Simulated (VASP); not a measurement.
Wanted: the native input for a VASP 6.6.1 run.

```yaml
Task: relaxation of cell and atoms
Functional: PBE
Dispersion: D3(BJ)
Potentials_or_basis: VASP PAW PBE potentials, release 64 (Ga_d, N)
Cutoff: 600 eV
k_mesh: 12 × 12 × 6
Occupations: gaussian, width 0.02 eV
Spin: no spin polarisation
Dipole_correction: no
Further_INCAR_settings: ALGO = Normal; EDIFF = 1e-07; IBRION = 2; EDIFFG = -0.002; NSW = 100; ISIF = 3
```

The structure of GaN lies in POSCAR:

```
GaN
1.0
    3.1889304000      0.0000000000      0.0000000000
   -1.5944652000      2.7616947400      0.0000000000
    0.0000000000      0.0000000000      5.1923572500
Ga N
2 2
Direct
    0.6666666700      0.3333333300      0.4990837100
    0.3333333300      0.6666666700      0.9990837100
    0.6666666700      0.3333333300      0.8759162900
    0.3333333300      0.6666666700      0.3759162900
```

The input as run:

INCAR

```
PREC = Accurate ; ENCUT = 600
EDIFF = 1E-7 ; ISMEAR = 0
SIGMA = 0.02 ; LREAL = False
LASPH = True ; NELM = 120
ALGO = Normal ; ISIF = 3
LWAVE = False ; LCHARG = False
GGA = PE ; IVDW = 12
IBRION = 2 ; NSW = 100
EDIFFG = -0.002 ; GGA_COMPAT = False
NELMIN = 4
```

KPOINTS

```
regular mesh
0
Gamma
  12 12 6
```

Potentials or basis: VASP PAW PBE potentials, release 64 (Ga_d, N).

Launch:

```bash
$ cat potpaw_PBE.64/Ga_d/POTCAR potpaw_PBE.64/N/POTCAR > POTCAR
$ mpirun -np 1 vasp_std > vasp.out
```

Results of the run:

```yaml
Relaxed_volume: 11.52 Å³/atom
Relaxed_cell: a = 3.196 Å, b = 3.196 Å, c = 5.208 Å, α = 90.00°, β = 90.00°, γ = 120.00°
Space_group_after_relaxing_to_0.1_Å: P6_3mc (No. 186)
Energy_gained_by_relaxing: 0.4 meV/atom
Ionic_steps: 8
Pressure_after_relaxing: 0.0 GPa
Band_gap_on_the_k_mesh: 1.85 eV
Dispersion_energy_per_atom: -0.252 eV
```

Wall time 16 min on 1 thread of Intel Xeon 8259CL (shared host), peak memory 0.22 GiB.
